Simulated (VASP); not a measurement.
# BiSe4 (R-3m) in VASP: a series of runs

BiSe4 is run at these levels: PBE; tasks: relaxation of cell and atoms, single point.

Program: VASP 6.6.1. These are calculated values, not measurements. Logs are shortened: lines on timing, memory, paths and dates and some standing lists are left out, and cuts for length are marked.

### Step 1. The cell of the first run

Symmetry: R-3m, No. 166, trigonal system. Conventional cell: a = 6.590 Å, b = 6.590 Å, c = 11.072 Å, α = 90.00°, β = 90.00°, γ = 120.00°. Within 4.3 Å of Bi (site symmetry -3m) lie 18 Se at 3.29 to 4.23 Å. Se (site symmetry 2/m) has 6 Se at 2.65 to 3.29 Å and 2 Bi at 3.29 Å within 3.5 Å. Se (site symmetry -3m) has 6 Se at 2.65 Å within 3.5 Å.

The cell was generated, and may not be a known phase.

### Step 2. Relaxation of cell and atoms, PBE

File INCAR:

```
  PREC = Accurate
  ENCUT = 500
  EDIFF = 1E-7
  ISMEAR = 0
  SIGMA = 0.2
  LREAL = False
  LASPH = True
  NELM = 120
  ALGO = Normal
  ISIF = 3
  LWAVE = False
  LCHARG = False
  GGA = PE
  IBRION = 2
  NSW = 36
  EDIFFG = -0.08
  GGA_COMPAT = False
  NELMIN = 4
```

File KPOINTS:

```
Automatic mesh
0
Gamma
  3 3 3
```

File POSCAR:

```
BiSe4
1.0
    3.2947606000      1.9022309200      3.6907878800
   -3.2947606000      1.9022309200      3.6907878800
    0.0000000000     -3.8044618400      3.6907878800
Bi Se
1 4
Direct
    0.0000000000      0.0000000000      0.0000000000
    0.5000000000      0.5000000000      0.0000000000
    0.0000000000      0.5000000000      0.5000000000
    0.5000000000      0.0000000000      0.5000000000
    0.5000000000      0.5000000000      0.5000000000
```

Potentials or basis: VASP PAW PBE potentials, release 64 (Bi_d, Se).

The run is started by

```console
$ cat potpaw_PBE.64/Bi_d/POTCAR potpaw_PBE.64/Se/POTCAR > POTCAR
$ mpirun -np 1 vasp_std > vasp.out
```

OUTCAR:

```text
PREC = Accurate
   ENCUT = 500
   EDIFF = 1E-7
   ISMEAR = 0
   LREAL = False
   LASPH = True
   NELM = 120
   ISIF = 3
   GGA = PE
   IBRION = 2
   NSW = 36
   EDIFFG = -0.08
   NELMIN = 4

 ion  position               nearest neighbor table
   1  0.000  0.000  0.000-   2 3.29   2 3.29   3 3.29   3 3.29   4 3.29   4 3.29
   2  0.500  0.500  0.000-   5 2.65   5 2.65   1 3.29   1 3.29
   3  0.000  0.500  0.500-   5 2.65   5 2.65   1 3.29   1 3.29
   4  0.500  0.000  0.500-   5 2.65   5 2.65   1 3.29   1 3.29
   5  0.500  0.500  0.500-   3 2.65   4 2.65   4 2.65   3 2.65   2 2.65   2 2.65

  LATTYP: Found a trigonal (rhomboedric) cell.
 ALAT       =     5.3005513920
 COS(alpha) =     0.2272560310

  Lattice vectors:

 A1 = (   3.2947606000,   1.9022309200,   3.6907878800)
 A2 = (  -3.2947606000,   1.9022309200,   3.6907878800)
 A3 = (   0.0000000000,  -3.8044618400,   3.6907878800)

Analysis of symmetry for initial positions (statically):
=====================================================================
 Subroutine PRICEL returns:
 Original cell was already a primitive cell.

 Routine SETGRP: Setting up the symmetry group for a
 trigonal (rhombohedral) supercell.

 Subroutine GETGRP returns: Found 12 space group operations
 (whereof 12 operations were pure point group operations)
 out of a pool of 12 trial point group operations.

The static configuration has the point symmetry D_3d.

Analysis of symmetry for dynamics (positions and initial velocities):
=====================================================================
 Subroutine PRICEL returns:
 Original cell was already a primitive cell.

 Routine SETGRP: Setting up the symmetry group for a
 trigonal (rhombohedral) supercell.

 Subroutine GETGRP returns: Found 12 space group operations
 (whereof 12 operations were pure point group operations)
 out of a pool of 12 trial point group operations.

The dynamic configuration has the point symmetry D_3d.

 Subroutine INISYM returns: Found 12 space group operations
 (whereof 12 operations are pure point group operations),
 and found     1 'primitive' translations

----------------------------------------------------------------------------------------

                                     Primitive cell

  volume of cell :     138.7898

  direct lattice vectors                    reciprocal lattice vectors
     3.294760600  1.902230920  3.690787880     0.151756094  0.087616422  0.090314953
    -3.294760600  1.902230920  3.690787880    -0.151756094  0.087616422  0.090314953
     0.000000000 -3.804461840  3.690787880     0.000000000 -0.175232844  0.090314953

  length of vectors
     5.300551392  5.300551392  5.300551393     0.197137871  0.197137871  0.197137871

  position of ions in fractional coordinates (direct lattice)
     0.000000000  0.000000000  0.000000000
     0.500000000  0.500000000  0.000000000
     1.000000000  0.500000000  0.500000000
     0.500000000  1.000000000  0.500000000
     0.500000000  0.500000000  0.500000000

  ion indices of the primitive-cell ions
   primitive index   ion index
                 1           1
                 2           2
                 3           3
                 4           4
                 5           5

----------------------------------------------------------------------------------------

 KPOINTS: Automatic mesh

Automatic generation of k-mesh.
 Grid dimensions read from file:
 generate k-points for:    3    3    3

 Generating k-lattice:

  Cartesian coordinates                     Fractional coordinates (reciprocal lattice)
     0.050585365  0.029205474  0.030104984     0.333333333 -0.000000000  0.000000000
    -0.050585365  0.029205474  0.030104984    -0.000000000  0.333333333  0.000000000
     0.000000000 -0.058410948  0.030104984     0.000000000  0.000000000  0.333333333

  Length of vectors
     0.065712624  0.065712624  0.065712624

  Shift w.r.t. Gamma in fractional coordinates (k-lattice)
     0.000000000  0.000000000  0.000000000

 Subroutine IBZKPT returns following result:
 ===========================================

 Found      6 irreducible k-points:

 Following reciprocal coordinates:
            Coordinates               Weight
  0.000000  0.000000  0.000000      1.000000
  0.333333  0.000000 -0.000000      6.000000
  0.333333  0.333333 -0.000000      6.000000
 -0.333333  0.333333  0.000000      6.000000
  0.333333  0.333333  0.333333      2.000000
 -0.333333  0.333333  0.333333      6.000000
   k-points           NKPTS =      6   k-points in BZ     NKDIM =      6   number of bands    NBANDS=     23
   number of dos      NEDOS =    301   number of ions     NIONS =      5
   total plane-waves  NPLWV =  64000
   dimension x,y,z NGX =    40 NGY =   40 NGZ =   40
   dimension x,y,z NGXF=    80 NGYF=   80 NGZF=   80
   ions per type =               1   4
   NGX,Y,Z   is equivalent  to a cutoff of  12.55, 12.55, 12.55 a.u.
   NGXF,Y,Z  is equivalent  to a cutoff of  25.09, 25.09, 25.09 a.u.
 SYSTEM =  unknown system
   PREC   = accura    normal or accurate (medium, high low for compatibility)
   ISTART =      0    job   : 0-new  1-cont  2-samecut
   ICHARG =      2    charge: 1-file 2-atom 10-const
   ISPIN  =      1    spin polarized calculation?
   LNONCOLLINEAR =      F non collinear calculations
   LSORBIT =      F    spin-orbit coupling
   LASPH  =      T    aspherical Exc in radial PAW
   ENCUT  =  500.0 eV  36.75 Ry    6.06 a.u.   9.66  9.66  9.66*2*pi/ulx,y,z
   NELM   =    120;   NELMIN=  4; NELMDL= -5     # of ELM steps
   EDIFF  = 0.1E-06   stopping-criterion for ELM
   LREAL  =      F    real-space projection
   EDIFFG = -.8E-01   stopping-criterion for IOM
   NSW    =     36    number of steps for IOM
   IBRION =      2    ionic relax: 0-MD 1-quasi-New 2-CG
   NFREE  =      1    steps in history (QN), initial steepest desc. (CG)
   ISIF   =      3    stress and relaxation
   ISYM   =      2    0-nonsym 1-usesym 2-fastsym
   POTIM  = 0.5000    time-step for ionic-motion
   TEBEG  =    0.0;   TEEND  =   0.0 temperature during run
   PSTRESS=    0.0 pullay stress
   NELECT =      39.0000    total number of electrons
   NUPDOWN=      -1.0000    fix difference up-down
   EMIN   =  10.00;   EMAX   =-10.00  energy-range for DOS
   EFERMI =   0.00;   METHOD = LEGACY
   ISMEAR =     0;   SIGMA  =   0.20  broadening in eV -4-tet -1-fermi 0-gaus
   EFERMI_NEDOS =   21; number of points for ismear=-14 and -15
   IALGO  =     38    algorithm
   IMIX   =      4    mixing-type and parameters
     AMIX     =   0.40;   BMIX     =  1.00
     AMIX_MAG =   1.60;   BMIX_MAG =  1.00
  volume/ion in A,a.u.               =      27.76       187.32
  Fermi-wavevector in a.u.,A,eV,Ry     =   1.072286  2.026326 15.643936  1.149797
  Thomas-Fermi vector in A             =   2.208051
   LORBIT       =      0    0 simple, 1 ext, 2 COOP (PROOUT), +10 PAW based schemes
   GGA     = PE    functional components
   LHFCALC =     F    Hartree Fock is set to
   AEXX    =    0.0000 exact exchange contribution
   IVDW    =     0    specifies the selected vdW correction
   LEPSILON=     F    determine dielectric tensor
   LRPA    =     F    only Hartree local field effects (RPA)
 conjugate gradient relaxation of ions
 non-spin polarized calculation
 Gauss-broadening in eV      SIGMA  =   0.20
  energy-cutoff  :      500.00
  volume of cell :      138.79
 maximum number of plane-waves:      3553
 NGX is ok and might be reduce to    40

--------------------------------------- Ionic step        1  -------------------------------------------

 number of electron      39.0000005 magnetization

 Free energy of the ion-electron system (eV)
  ---------------------------------------------------
  ext. energy  EPLUGINS =         0.00000000
  ---------------------------------------------------
  free energy    TOTEN  =       -15.15093185 eV

  energy without entropy =      -14.96011553  energy(sigma->0) =      -15.05552369

------------------------ aborting loop because EDIFF is reached ----------------------------------------

  FORCE on cell =-STRESS in cart. coord.  units (eV):
  Direction    XX          YY          ZZ          XY          YZ          ZX
  --------------------------------------------------------------------------------------
  -------------------------------------------------------------------------------------
  Total       -0.1866408     -0.1866408     -0.6465703      0.0000000     -0.0000000      0.0000000
  in kB       -2.1545661     -2.1545661     -7.4639527      0.0000000     -0.0000000      0.0000000
  external PRESSURE =      -3.9243616 kB  Pullay stress =       0.0000000 kB
[... 98 lines left out ...]
  FREE ENERGIE OF THE ION-ELECTRON SYSTEM (eV)
  ---------------------------------------------------
  free  energy   TOTEN  =       -15.1549093362 eV

  energy  without entropy=      -14.9638812483  energy(sigma->0) =      -15.05939529

 E-fermi :   5.4797     XC(G=0):  -9.8612

 val. band max:        5.0817974544   @ k =   0.3333   0.0000  -0.0000
 cond. band min:       5.5039383150   @ k =   0.3333   0.3333  -0.0000
 fundamental gap:      0.4221408607
 Fermi energy:         5.4797148252

 k-point     1 :       0.0000    0.0000    0.0000
  band No.  band energies     occupation
      1     -18.3115      2.00000
      2     -18.3115      2.00000
      3     -18.3110      2.00000
      4     -18.3001      2.00000
      5     -18.3001      2.00000
      6     -12.0597      2.00000
[... 145 lines left out ...]
     22       5.8788      0.00478
     23       6.9002      0.00000

[... ionic steps 4 to 20 ...]

--------------------------------------- Ionic step       21  -------------------------------------------

 number of electron      39.0000003 magnetization

------------------------ aborting loop because EDIFF is reached ----------------------------------------

  FORCE on cell =-STRESS in cart. coord.  units (eV):
  Direction    XX          YY          ZZ          XY          YZ          ZX
  --------------------------------------------------------------------------------------
  -------------------------------------------------------------------------------------
  Total        1.4719652      1.4719652      0.7671356     -0.0000000     -0.0000000      0.0000000
  in kB       18.4156978     18.4156978      9.5976031     -0.0000000     -0.0000000      0.0000000
  external PRESSURE =      15.4763329 kB  Pullay stress =       0.0000000 kB
[... 63 lines left out ...]
  energy  without entropy=      -15.6353691545  energy(sigma->0) =      -15.68788361

--------------------------------------- Ionic step       23  -------------------------------------------

 number of electron      39.0000007 magnetization

 Free energy of the ion-electron system (eV)
  ---------------------------------------------------
  ext. energy  EPLUGINS =         0.00000000
  ---------------------------------------------------
  free energy    TOTEN  =       -15.76622209 eV

  energy without entropy =      -15.66316388  energy(sigma->0) =      -15.71469299

 E-fermi :   4.8069     XC(G=0):  -9.5929

 val. band max:        4.4009033859   @ k =   0.3333   0.0000  -0.0000
 cond. band min:       4.8712668580   @ k =   0.3333   0.3333  -0.0000
 fundamental gap:      0.4703634720
 Fermi energy:         4.8068908733

 k-point     1 :       0.0000    0.0000    0.0000
  band No.  band energies     occupation
      1     -19.0038      2.00000
      2     -19.0038      2.00000
      3     -19.0016      2.00000
      4     -19.0001      2.00000
      5     -19.0001      2.00000
      6     -12.2054      2.00000
[... 177 lines left out ...]
  FREE ENERGIE OF THE ION-ELECTRON SYSTEM (eV)
  ---------------------------------------------------
  free  energy   TOTEN  =       -15.7662220911 eV

  energy  without entropy=      -15.6631638792  energy(sigma->0) =      -15.71469299

 reached required accuracy - stopping structural energy minimisation
```

It took 6.1 min on 1 thread of Intel Xeon (Emerald Rapids), shared host; peak memory 0.25 GiB.

Results:

| Quantity | Value |
| --- | --- |
| Free energy | -15.7662 eV |
| Relaxed volume | 26.37 Å³/atom |
| Relaxed cell | a = 5.090 Å, b = 5.090 Å, c = 5.090 Å, α = 89.89°, β = 89.89°, γ = 89.89° |
| Space group after relaxing (to 0.1 Å) | Pm-3m (No. 221) |
| Energy gained by relaxing | 123.1 meV/atom |
| Ionic steps | 23 |
| Pressure after relaxing | -0.1 GPa |
| Band gap on the k mesh | zero (an odd number of electrons rules out a gap without spin polarisation) |

Stress tensor (GPa, compression positive):
```
-0.10  0.00  0.00
 0.00 -0.10  0.00
 0.00  0.00 -0.22
```

The path:
```csv
step,energy change (eV),largest force (eV/Å),pressure (GPa),volume (Å³)
1,0.0000,0.0000,-0.39,138.79
2,-0.0033,0.0000,0.02,137.43
3,-0.0040,0.0000,0.29,136.59
4,-0.0065,0.0000,0.35,136.29
5,-0.0166,0.0000,0.53,135.41
6,-0.0503,0.0000,0.91,133.60
7,-0.1727,0.0000,1.84,129.79
8,-0.3919,0.0000,5.40,121.41
9,-0.3863,0.0000,5.86,120.61
10,-0.3902,0.0000,5.59,121.06
11,-0.3905,0.0000,5.61,121.03
12,-0.3913,0.0000,5.64,120.96
13,-0.3926,0.0000,5.73,120.81
14,-0.3936,0.0000,5.91,120.50
15,-0.3953,0.0000,5.88,120.54
16,-0.4004,0.0000,5.80,120.65
17,-0.4103,0.0000,5.64,120.89
18,-0.4294,0.0000,5.33,121.36
19,-0.4645,0.0000,4.73,122.31
20,-0.5227,0.0000,3.58,124.21
21,-0.5952,0.0000,1.55,128.06
22,-0.5895,0.0000,-1.67,135.93
23,-0.6153,0.0000,-0.14,131.85
```

Final structure:
```xyz
5
Lattice="3.5954 2.0758 2.9443 -3.5954 2.0758 2.9443 0.0000 -4.1517 2.9443" Properties=species:S:1:pos:R:3 pbc="T T T"
Bi    0.0000    0.0000    0.0000
Se    0.0000    2.0758    2.9443
Se   -1.7977   -1.0379    2.9443
Se    1.7977   -1.0379    2.9443
Se    0.0000    0.0000    4.4164
```

Levels at points of the mesh, in eV from the Fermi level:
| k point | band 17 | band 18 | band 19 | band 20 | band 21 | band 22 |
| --- | --- | --- | --- | --- | --- | --- |
| (0.00, 0.00, 0.00) | -1.51 | -1.51 | -1.49 | 1.74 | 1.76 | 1.76 |

Caveat: the k points lie up to 0.41 Å⁻¹ apart in the final cell, too coarse for converged energies and pressures of a metal; spin-orbit coupling is left out, which moves the levels of the heavy elements; an odd number of electrons without spin polarisation forces a metal; a magnetic or distorted state may lie lower.

### Step 3. Single point, PBE

File INCAR:

```
PREC     = Accurate       # precision mode
ENCUT    = 500            # plane-wave cutoff, eV
EDIFF    = 1E-6           # SCF threshold, eV
ISMEAR   = 0              # smearing method
SIGMA    = 0.2            # smearing width, eV
LREAL    = F              # projectors in reciprocal space
LASPH    = T              # aspherical terms in the spheres
NELM     = 120            # most SCF steps
ALGO     = Normal         # electronic algorithm
ISIF     = 2              # what is computed and relaxed
LWAVE    = F              # write WAVECAR
LCHARG   = F              # write CHGCAR
GGA      = PE             # functional
NBANDS   = 28             # bands
GGA_COMPAT= F
```

File KPOINTS:

```
regular mesh
0
Gamma
  3 3 3
```

POSCAR: that of step 2 with these lines changed.

```diff
@@ -2,5 +2,5 @@
 1.0
-    3.2947606000      1.9022309200      3.6907878800
-   -3.2947606000      1.9022309200      3.6907878800
-    0.0000000000     -3.8044618400      3.6907878800
+    3.2947606006      1.9022309197      3.6907878800
+   -3.2947606006      1.9022309197      3.6907878800
+    0.0000000000     -3.8044618393      3.6907878800
 Bi Se
```

Potentials or basis: VASP PAW PBE potentials, release 64 (Bi_d, Se).

The run is started by

```console
$ cat potpaw_PBE.64/Bi_d/POTCAR potpaw_PBE.64/Se/POTCAR > POTCAR
$ mpirun -np 1 vasp_std > vasp.out
```

Wall time 27 s (1 thread of Intel Xeon 8481C, shared host); peak memory 0.24 GiB.

Results (log left out):

```yaml
Free_energy: -15.1509 eV
Pressure: -0.4 GPa
Band_gap_on_the_k_mesh: zero (an odd number of electrons rules out a gap without spin polarisation)
```

Stress tensor (GPa, compression positive):
```
-0.22  0.00  0.00
 0.00 -0.22  0.00
 0.00  0.00 -0.75
```

Levels at points of the mesh, in eV from the Fermi level:
| k point | band 17 | band 18 | band 19 | band 20 | band 21 | band 22 |
| --- | --- | --- | --- | --- | --- | --- |
| (0.00, 0.00, 0.00) | -0.56 | -0.36 | -0.36 | 0.07 | 2.98 | 2.98 |

Caveat: the k points lie up to 0.41 Å⁻¹ apart, too coarse for converged energies and pressures of a metal; spin-orbit coupling is left out, which moves the levels of the heavy elements; an odd number of electrons without spin polarisation forces a metal; a magnetic or distorted state may lie lower.

The gap in the log of VASP goes by the Fermi energy; the results here count the filled bands.